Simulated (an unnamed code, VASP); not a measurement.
# Sb3Se: VASP beside the unnamed code

```xyz
4
Lattice="3.8450 0.0000 0.0000 0.0000 3.8450 0.0000 0.0000 0.0000 10.0414" Properties=species:S:1:pos:R:3 pbc="T T T"
Sb    1.9225    1.9225    7.6862
Sb    0.0000    0.0000    5.0207
Sb    1.9225    1.9225    2.3552
Se    0.0000    0.0000    0.0000
```

Change from the starting cell: species swapped into the Dy3Mg type (P4/mmm, No. 123).

Alike in both runs: task relaxation of cell and atoms; functional PBE; k mesh 4 × 4 × 2; occupations gaussian, width 0.1 eV; no spin polarisation.

|  | VASP | unnamed code |
| --- | --- | --- |
| version | VASP 6.6.1 | unnamed code |
| potentials or method | VASP PAW PBE potentials, release 64 (Sb, Se), cutoff 600 eV | scalar-relativistic, plane waves, PAW |
| valence electrons in the cell | 21 | 61 |

The unnamed code gave:

* gap on the k mesh at the Fermi level, each at its own relaxed structure (eV): none
* relaxed volume (Å³/atom): 26.00
* relaxed length of the cell vector where the two differ most in proportion (Å): 7.954

**Question.** What did VASP give for the same quantities?

**Answer.** gap on the k mesh at the Fermi level, each at its own relaxed structure (eV): none; relaxed volume (Å³/atom): 26.01; relaxed length of the cell vector where the two differ most in proportion (Å): 7.824.

A gap of «none» marks a metal or a gap that the smearing closes. VASP's potentials hold 21 valence electrons a cell and the unnamed code's 61, so a difference there can come from the potentials and not from the codes.

The k mesh is coarse, so the values compare programs but aren't converged. Spin-orbit coupling is off throughout. Noted on VASP's run: the volume moved by over 15 %.

How long it took:

|  | VASP | unnamed code |
| --- | --- | --- |
| wall time | not given | 38 s |
| run on | 1 core | 1 thread |
| processor | Intel Xeon Platinum 8559C (Emerald Rapids) | Arm Neoverse V1 |
| launch command | `mpirun -np 1 vasp_std > vasp.out` | `dft run input.yaml --threads 1 --pin off --max-ram 2560MiB --backend cpu --events-out ev --progress --plain --runs-dir out` |

Each time is that of a single run on a host shared with other jobs, which can slow it. The unnamed code's time covers its whole relaxation, of 8 steps. The unnamed code was a development build. These times show the scale of the cost.
